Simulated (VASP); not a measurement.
Input of a VASP 6.6.1 run:

File INCAR:

```
PREC = Accurate
ENCUT = 600
EDIFF = 1E-7
ISMEAR = 0
SIGMA = 0.2
LREAL = False
LASPH = True
NELM = 120
ALGO = Normal
ISIF = 3
LWAVE = False
LCHARG = False
GGA = PE
IBRION = 2
NSW = 36
EDIFFG = -0.08
GGA_COMPAT = False
NELMIN = 4
```

File KPOINTS:

```
regular mesh
0
Gamma
  5 5 5
```

Contents of POSCAR:

```
BeTe3
1.0
   -3.1074415600      3.1074415600      3.1074415600
    3.1074415600     -3.1074415600      3.1074415600
    3.1074415600      3.1074415600     -3.1074415600
Be Te
1 3
Direct
    0.0000000000      0.0000000000      0.0000000000
    0.0000000000      0.5000000000      0.5000000000
    0.5000000000      0.0000000000      0.5000000000
    0.5000000000      0.5000000000      0.0000000000
```

Potentials or basis: VASP PAW PBE potentials, release 64 (Be, Te).

Command:

```sh
$ cat potpaw_PBE.64/Be/POTCAR potpaw_PBE.64/Te/POTCAR > POTCAR
$ mpirun -np 1 vasp_std > vasp.out
```

(1) Estimate the relaxed cell.

(2) Estimate the band gap on the k mesh.

(3) Estimate the space group after relaxing (to 0.1 Å).

Answers

(1) a = 5.201 Å, b = 5.201 Å, c = 5.201 Å, α = 109.47°, β = 109.47°, γ = 109.47°.

(2) zero (bands 10 and 11 overlap by 1.04 eV).

(3) Im-3m (No. 229).

Caveat: spin-orbit coupling is left out, which moves the levels of the heavy elements.

Cost: the PBE cell relaxation behind this (4 atoms in its input) took 97 s of wall time on one MPI rank of Intel Xeon 8481C. The host was shared, so the time is rough.
